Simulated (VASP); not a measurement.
# Bi2Se3 (R-3m) in VASP: a series of runs

Runs on Bi2Se3. Level: PBE. Tasks: single point.

All numbers are computed with VASP 6.6.1; they aren't measurements. Logs are shortened: lines on timing, memory, paths and dates and some standing lists are left out, and cuts for length are marked.

## Step 1: The cell of the first run

It takes space group R-3m (No. 166, trigonal). The conventional cell has a = 4.083 Å, b = 4.083 Å, c = 32.085 Å, α = 90.00°, β = 90.00°, γ = 120.00°. Bi (site symmetry 3m) has 6 Se at 2.85 to 3.09 Å within 3.8 Å. Se (site symmetry -3m) has 6 Bi at 3.09 Å and 6 Se at 4.08 Å within 4.1 Å. Se (site symmetry 3m) has 3 Bi at 2.85 Å within 3.8 Å.

## Step 2: Single point, PBE (strain -0.025 along x and y, +0.025 along z)

INCAR reads:

```
SYSTEM = Bi2Se3
PREC = Accurate
ENCUT = 520
EDIFF = 1E-6
ISMEAR = 0
SIGMA = 0.05
LREAL = .FALSE.
LASPH = .TRUE.
NELM = 80
ALGO = Normal
ISIF = 2
LWAVE = .FALSE.
LCHARG = .FALSE.
GGA = PE
NBANDS = 32
```

KPOINTS reads:

```
regular mesh
0
G
  6 6 6
  0 0 0
```

POSCAR reads:

```
Bi2Se3
1.0
    2.0413150769      1.1785538091     10.6948803845
   -2.0413150769      1.1785538091     10.6948803845
    0.0000000000     -2.3571076182     10.6948803845
Bi Se
2 3
Direct
    0.3955941725      0.3955941725      0.3955941725
    0.6044058275      0.6044058275      0.6044058275
    0.0000000000      0.0000000000      0.0000000000
    0.2210304535      0.2210304535      0.2210304535
    0.7789695465      0.7789695465      0.7789695465
```

Potentials or basis: VASP PAW PBE potentials, release 64 (Bi_d, Se).

The run is started by

```console
> cat potpaw_PBE.64/Bi_d/POTCAR potpaw_PBE.64/Se/POTCAR > POTCAR
> mpirun -np 1 vasp_std > vasp.out
```

OUTCAR:

```text
SYSTEM = Bi2Se3
   PREC = Accurate
   ENCUT = 520
   EDIFF = 1E-6
   ISMEAR = 0
   LREAL = .FALSE.
   LASPH = .TRUE.
   NELM = 80
   ISIF = 2
   GGA = PE

 ion  position               nearest neighbor table
   1  0.396  0.396  0.396-   5 2.85   5 2.85   5 2.85   3 3.09   3 3.09   3 3.09
   2  0.604  0.604  0.604-   4 2.85   4 2.85   4 2.85   3 3.09   3 3.09   3 3.09
   3  0.000  0.000  0.000-   2 3.09   1 3.09   2 3.09   2 3.09   1 3.09   1 3.09
   4  0.221  0.221  0.221-   2 2.85   2 2.85   2 2.85
   5  0.779  0.779  0.779-   1 2.85   1 2.85   1 2.85

  LATTYP: Found a trigonal (rhomboedric) cell.
 ALAT       =    10.9515488751
 COS(alpha) =     0.9305137314

  Lattice vectors:

 A1 = (   2.0413150769,   1.1785538091,  10.6948803845)
 A2 = (  -2.0413150769,   1.1785538091,  10.6948803845)
 A3 = (   0.0000000000,  -2.3571076182,  10.6948803845)

Analysis of symmetry for initial positions (statically):
=====================================================================
 Subroutine PRICEL returns:
 Original cell was already a primitive cell.

 Routine SETGRP: Setting up the symmetry group for a
 trigonal (rhombohedral) supercell.

 Subroutine GETGRP returns: Found 12 space group operations
 (whereof 12 operations were pure point group operations)
 out of a pool of 12 trial point group operations.

The static configuration has the point symmetry D_3d.

Analysis of symmetry for dynamics (positions and initial velocities):
=====================================================================
 Subroutine PRICEL returns:
 Original cell was already a primitive cell.

 Routine SETGRP: Setting up the symmetry group for a
 trigonal (rhombohedral) supercell.

 Subroutine GETGRP returns: Found 12 space group operations
 (whereof 12 operations were pure point group operations)
 out of a pool of 12 trial point group operations.

The dynamic configuration has the point symmetry D_3d.

 Subroutine INISYM returns: Found 12 space group operations
 (whereof 12 operations are pure point group operations),
 and found     1 'primitive' translations

----------------------------------------------------------------------------------------

                                     Primitive cell

  volume of cell :     154.3784

  direct lattice vectors                    reciprocal lattice vectors
     2.041315077  1.178553809 10.694880384     0.244940140  0.141416256  0.031167561
    -2.041315077  1.178553809 10.694880384    -0.244940140  0.141416256  0.031167561
     0.000000000 -2.357107618 10.694880384     0.000000000 -0.282832511  0.031167561

  length of vectors
    10.951548875 10.951548875 10.951548875     0.284544630  0.284544630  0.284544630

  position of ions in fractional coordinates (direct lattice)
     0.395594172  0.395594172  0.395594172
     0.604405828  0.604405828  0.604405828
     0.000000000  0.000000000  0.000000000
     0.221030453  0.221030453  0.221030453
     0.778969547  0.778969547  0.778969547

  ion indices of the primitive-cell ions
   primitive index   ion index
                 1           1
                 2           2
                 3           3
                 4           4
                 5           5

----------------------------------------------------------------------------------------

 KPOINTS: regular mesh

Automatic generation of k-mesh.
 Grid dimensions read from file:
 generate k-points for:    6    6    6

 Generating k-lattice:

  Cartesian coordinates                     Fractional coordinates (reciprocal lattice)
     0.040823357  0.023569376  0.005194593     0.166666667  0.000000000 -0.000000000
    -0.040823357  0.023569376  0.005194593     0.000000000  0.166666667 -0.000000000
     0.000000000 -0.047138752  0.005194593    -0.000000000 -0.000000000  0.166666667

  Length of vectors
     0.047424105  0.047424105  0.047424105

  Shift w.r.t. Gamma in fractional coordinates (k-lattice)
     0.000000000  0.000000000  0.000000000

 Subroutine IBZKPT returns following result:
 ===========================================

 Found     32 irreducible k-points:

 Following reciprocal coordinates:
            Coordinates               Weight
  0.000000  0.000000  0.000000      1.000000
  0.166667  0.000000  0.000000      6.000000
  0.333333  0.000000  0.000000      6.000000
  0.500000  0.000000  0.000000      3.000000
  0.166667  0.166667  0.000000      6.000000
  0.333333  0.166667  0.000000     12.000000
[... 16 lines left out ...]
  0.500000  0.500000  0.166667      6.000000
 -0.333333  0.500000  0.166667     12.000000
 [... further k-points ...]
   k-points           NKPTS =     32   k-points in BZ     NKDIM =     32   number of bands    NBANDS=     32
   number of dos      NEDOS =    301   number of ions     NIONS =      5
   total plane-waves  NPLWV = 592704
   dimension x,y,z NGX =    84 NGY =   84 NGZ =   84
   dimension x,y,z NGXF=   168 NGYF=  168 NGZF=  168
   ions per type =               2   3
   NGX,Y,Z   is equivalent  to a cutoff of  12.75, 12.75, 12.75 a.u.
   NGXF,Y,Z  is equivalent  to a cutoff of  25.50, 25.50, 25.50 a.u.
 SYSTEM =  Bi2Se3
   PREC   = accura    normal or accurate (medium, high low for compatibility)
   ISTART =      0    job   : 0-new  1-cont  2-samecut
   ICHARG =      2    charge: 1-file 2-atom 10-const
   ISPIN  =      1    spin polarized calculation?
   LNONCOLLINEAR =      F non collinear calculations
   LSORBIT =      F    spin-orbit coupling
   LASPH  =      T    aspherical Exc in radial PAW
   ENCUT  =  520.0 eV  38.22 Ry    6.18 a.u.  20.36 20.36 20.36*2*pi/ulx,y,z
   NELM   =     80;   NELMIN=  2; NELMDL= -5     # of ELM steps
   EDIFF  = 0.1E-05   stopping-criterion for ELM
   LREAL  =      F    real-space projection
   EDIFFG = 0.1E-04   stopping-criterion for IOM
   NSW    =      0    number of steps for IOM
   IBRION =     -1    ionic relax: 0-MD 1-quasi-New 2-CG
   NFREE  =      0    steps in history (QN), initial steepest desc. (CG)
   ISIF   =      2    stress and relaxation
   ISYM   =      2    0-nonsym 1-usesym 2-fastsym
   POTIM  = 0.5000    time-step for ionic-motion
   TEBEG  =    0.0;   TEEND  =   0.0 temperature during run
   PSTRESS=    0.0 pullay stress
   NELECT =      48.0000    total number of electrons
   NUPDOWN=      -1.0000    fix difference up-down
   EMIN   =  10.00;   EMAX   =-10.00  energy-range for DOS
   EFERMI =   0.00;   METHOD = LEGACY
   ISMEAR =     0;   SIGMA  =   0.05  broadening in eV -4-tet -1-fermi 0-gaus
   EFERMI_NEDOS =   21; number of points for ismear=-14 and -15
   IALGO  =     38    algorithm
   IMIX   =      4    mixing-type and parameters
     AMIX     =   0.40;   BMIX     =  1.00
     AMIX_MAG =   1.60;   BMIX_MAG =  1.00
  volume/ion in A,a.u.               =      30.88       208.36
  Fermi-wavevector in a.u.,A,eV,Ry     =   1.109072  2.095842 16.735716  1.230040
  Thomas-Fermi vector in A             =   2.245607
   LORBIT       =      0    0 simple, 1 ext, 2 COOP (PROOUT), +10 PAW based schemes
   GGA     = PE    functional components
   LHFCALC =     F    Hartree Fock is set to
   AEXX    =    0.0000 exact exchange contribution
   IVDW    =     0    specifies the selected vdW correction
   LEPSILON=     F    determine dielectric tensor
   LRPA    =     F    only Hartree local field effects (RPA)
 non-spin polarized calculation
 Gauss-broadening in eV      SIGMA  =   0.05
  energy-cutoff  :      520.00
  volume of cell :      154.38
 maximum number of plane-waves:      4204
 NGX is ok and might be reduce to    84

 number of electron      47.9999999 magnetization

 Free energy of the ion-electron system (eV)
  ---------------------------------------------------
  ext. energy  EPLUGINS =         0.00000000
  ---------------------------------------------------
  free energy    TOTEN  =       -20.18352858 eV

  energy without entropy =      -20.18352858  energy(sigma->0) =      -20.18352858

 E-fermi :   3.9471     XC(G=0):  -8.9913

 val. band max:        3.7035047738   @ k =   0.0000   0.0000   0.0000
 cond. band min:       4.5950950851   @ k =   0.0000   0.0000   0.0000
 fundamental gap:      0.8915903113
 Fermi energy:         3.9470832619

 k-point     1 :       0.0000    0.0000    0.0000
  band No.  band energies     occupation
      1     -19.0371      2.00000
      2     -19.0371      2.00000
      3     -19.0361      2.00000
      4     -19.0361      2.00000
      5     -19.0192      2.00000
      6     -19.0168      2.00000
[... 24 lines left out ...]
     31       9.7721      0.00000
     32      10.5582      0.00000

 k-point     2 :       0.1667    0.0000    0.0000
  band No.  band energies     occupation
      1     -19.0402      2.00000
      2     -19.0387      2.00000
      3     -19.0295      2.00000
      4     -19.0285      2.00000
      5     -19.0153      2.00000
      6     -19.0125      2.00000
[... 24 lines left out ...]
     31       9.4781      0.00000
     32      10.3983      0.00000

 k-point     3 :       0.3333    0.0000    0.0000
  band No.  band energies     occupation
      1     -19.0487      2.00000
      2     -19.0460      2.00000
      3     -19.0219      2.00000
      4     -19.0182      2.00000
      5     -19.0161      2.00000
      6     -19.0147      2.00000
[... 24 lines left out ...]
     31       8.4775      0.00000
     32      10.6019      0.00000

 k-point     4 :       0.5000    0.0000    0.0000
  band No.  band energies     occupation
      1     -19.0539      2.00000
      2     -19.0503      2.00000
      3     -19.0258      2.00000
      4     -19.0217      2.00000
      5     -19.0144      2.00000
      6     -19.0112      2.00000
[... 24 lines left out ...]
     31       8.2199      0.00000
     32      10.3568      0.00000

 k-point     5 :       0.1667    0.1667    0.0000
  band No.  band energies     occupation
      1     -19.0402      2.00000
      2     -19.0387      2.00000
      3     -19.0295      2.00000
      4     -19.0285      2.00000
      5     -19.0153      2.00000
      6     -19.0125      2.00000
[... 584 lines left out ...]
     31       9.1126      0.00000
     32      10.2839      0.00000

 k-point    22 :      -0.1667    0.3333    0.1667
  band No.  band energies     occupation
      1     -19.0458      2.00000
      2     -19.0430      2.00000
      3     -19.0219      2.00000
      4     -19.0200      2.00000
      5     -19.0187      2.00000
      6     -19.0157      2.00000
[... 24 lines left out ...]
     31       8.9826      0.00000
     32      10.8658      0.00000

 k-point    23 :       0.5000    0.5000    0.1667
  band No.  band energies     occupation
      1     -19.0487      2.00000
      2     -19.0460      2.00000
      3     -19.0218      2.00000
      4     -19.0182      2.00000
      5     -19.0161      2.00000
      6     -19.0147      2.00000
[... 24 lines left out ...]
     31       8.5145      0.00000
     32      10.2616      0.00000

 k-point    24 :      -0.3333    0.5000    0.1667
  band No.  band energies     occupation
      1     -19.0458      2.00000
      2     -19.0430      2.00000
      3     -19.0219      2.00000
      4     -19.0200      2.00000
      5     -19.0187      2.00000
      6     -19.0157      2.00000
[... 24 lines left out ...]
     31       9.0216      0.00000
     32      10.5107      0.00000

 [... further k-points ...]

------------------------ aborting loop because EDIFF is reached ----------------------------------------

  FORCE on cell =-STRESS in cart. coord.  units (eV):
  Direction    XX          YY          ZZ          XY          YZ          ZX
  --------------------------------------------------------------------------------------
  -------------------------------------------------------------------------------------
  Total        2.1264939      2.1264939      0.1597096      0.0000000     -0.0000000      0.0000000
  in kB       22.0692761     22.0692761      1.6575055      0.0000000     -0.0000000      0.0000000
  external PRESSURE =      15.2653525 kB  Pullay stress =       0.0000000 kB

 VOLUME and BASIS-vectors are now :
 -----------------------------------------------------------------------------
  energy-cutoff  :      520.00
  volume of cell :      154.38
      direct lattice vectors                 reciprocal lattice vectors
     2.041315077  1.178553809 10.694880384     0.244940140  0.141416256  0.031167561
    -2.041315077  1.178553809 10.694880384    -0.244940140  0.141416256  0.031167561
     0.000000000 -2.357107618 10.694880384     0.000000000 -0.282832511  0.031167561

 POSITION                                       TOTAL-FORCE (eV/Angst)
 -----------------------------------------------------------------------------------
      0.00000      0.00000     12.69250         0.000000      0.000000     -0.125209
      0.00000      0.00000     19.39214         0.000000     -0.000000      0.125209
      0.00000      0.00000      0.00000         0.000000     -0.000000      0.000000
      0.00000      0.00000      7.09168         0.000000      0.000000     -0.086719
      0.00000      0.00000     24.99296         0.000000      0.000000      0.086719
 -----------------------------------------------------------------------------------
    total drift:                               -0.000000     -0.000000      0.000000

  FREE ENERGIE OF THE ION-ELECTRON SYSTEM (eV)
  ---------------------------------------------------
  free  energy   TOTEN  =       -20.1835285837 eV

  energy  without entropy=      -20.1835285837  energy(sigma->0) =      -20.18352858
```

It took 35 min on 1 thread of Intel Xeon 8259CL, shared host; peak memory 1.1 GiB.

What came out:

```yaml
Free_energy: -20.1835 eV
Pressure: 1.5 GPa
Largest_force: 0.125 eV/Å
Band_gap_on_the_k_mesh: 0.89 eV
```

Forces in eV/Å, atoms in the order of the input:
```
Bi   0.000  0.000 -0.125
Bi   0.000  0.000  0.125
Se   0.000  0.000  0.000
Se   0.000  0.000 -0.087
Se   0.000  0.000  0.087
```

Stress tensor (GPa, compression positive):
```
2.21 0.00 0.00
0.00 2.21 0.00
0.00 0.00 0.17
```

Levels at points of the mesh, in eV from the valence-band top:
| k point | band 20 | band 21 | band 22 | band 23 | band 24 | band 25 | band 26 | band 27 | band 28 | band 29 |
| --- | --- | --- | --- | --- | --- | --- | --- | --- | --- | --- |
| (0.00, 0.00, 0.00) | -1.14 | -1.14 | -0.65 | -0.65 | 0.00 | 0.89 | 2.12 | 2.12 | 2.68 | 3.07 |
| (0.50, 0.00, 0.00) | -2.27 | -2.24 | -1.49 | -0.87 | -0.54 | 1.40 | 2.57 | 2.85 | 3.33 | 4.26 |
| (0.50, 0.50, 0.00) | -2.18 | -1.82 | -1.25 | -0.95 | -0.93 | 1.61 | 2.31 | 2.76 | 3.33 | 4.05 |
| (0.50, 0.50, 0.50) | -1.09 | -0.80 | -0.68 | -0.68 | -0.44 | 1.03 | 2.18 | 2.18 | 2.65 | 3.00 |

Caveat: the cell differs from its parent crystal (strain -0.025 along x and y, +0.025 along z); spin-orbit coupling is left out, which moves the levels of the heavy elements. A k mesh can miss the band edges.

## Step 3: Single point, PBE (strain -0.025 along x and y, +0.050 along z)

INCAR reads:

```
SYSTEM = Bi2Se3
PREC = Accurate
ENCUT = 520
EDIFF = 1E-6
ISMEAR = 0
SIGMA = 0.05
LREAL = .False.
LASPH = .True.
NELM = 80
ALGO = Normal
ISIF = 2
LWAVE = .False.
LCHARG = .False.
GGA = PE
NBANDS = 32
```

KPOINTS reads:

```
regular mesh
0
Gamma
  6 6 6
  0 0 0
```

POSCAR: that of step 2 with these lines changed.

```diff
@@ -2,5 +2,5 @@
 1.0
-    2.0413150769      1.1785538091     10.6948803845
-   -2.0413150769      1.1785538091     10.6948803845
-    0.0000000000     -2.3571076182     10.6948803845
+    2.0413150769      1.1785538091     10.9557311256
+   -2.0413150769      1.1785538091     10.9557311256
+    0.0000000000     -2.3571076182     10.9557311256
 Bi Se
```

Potentials or basis: VASP PAW PBE potentials, release 64 (Bi_d, Se).

The run is started by

```console
> cat potpaw_PBE.64/Bi_d/POTCAR potpaw_PBE.64/Se/POTCAR > POTCAR
> mpirun -np 1 vasp_std > vasp.out
```

Wall time 46 min (1 thread of Intel Xeon 8259CL, shared host); peak memory 1.1 GiB.

Results (log left out):

```
Free energy            : -20.1646 eV
Pressure               : 0.2 GPa
Largest force          : 0.203 eV/Å
Band gap on the k mesh : 0.97 eV
```

Forces in eV/Å, atoms in the order of the input:
```
Bi   0.000  0.000 -0.064
Bi   0.000  0.000  0.064
Se   0.000  0.000  0.000
Se   0.000  0.000  0.203
Se   0.000  0.000 -0.203
```

Stress tensor (GPa, compression positive):
```
 1.19  0.00  0.00
 0.00  1.19  0.00
 0.00  0.00 -1.81
```

Levels at points of the mesh, in eV from the valence-band top:
| k point | band 20 | band 21 | band 22 | band 23 | band 24 | band 25 | band 26 | band 27 | band 28 | band 29 |
| --- | --- | --- | --- | --- | --- | --- | --- | --- | --- | --- |
| (0.00, 0.00, 0.00) | -1.04 | -1.04 | -0.53 | -0.53 | 0.00 | 0.97 | 2.18 | 2.18 | 2.72 | 3.03 |
| (0.50, 0.00, 0.00) | -2.21 | -2.15 | -1.49 | -0.79 | -0.56 | 1.38 | 2.53 | 2.66 | 3.25 | 4.08 |
| (0.50, 0.50, 0.00) | -2.07 | -1.85 | -1.26 | -0.95 | -0.86 | 1.55 | 2.23 | 2.69 | 3.24 | 3.91 |
| (0.50, 0.50, 0.50) | -1.00 | -0.74 | -0.55 | -0.55 | -0.52 | 1.13 | 2.23 | 2.23 | 2.68 | 2.98 |

Caveat: the cell differs from its parent crystal (strain -0.025 along x and y, +0.050 along z); spin-orbit coupling is left out, which moves the levels of the heavy elements.

[end of part 1 of 2]
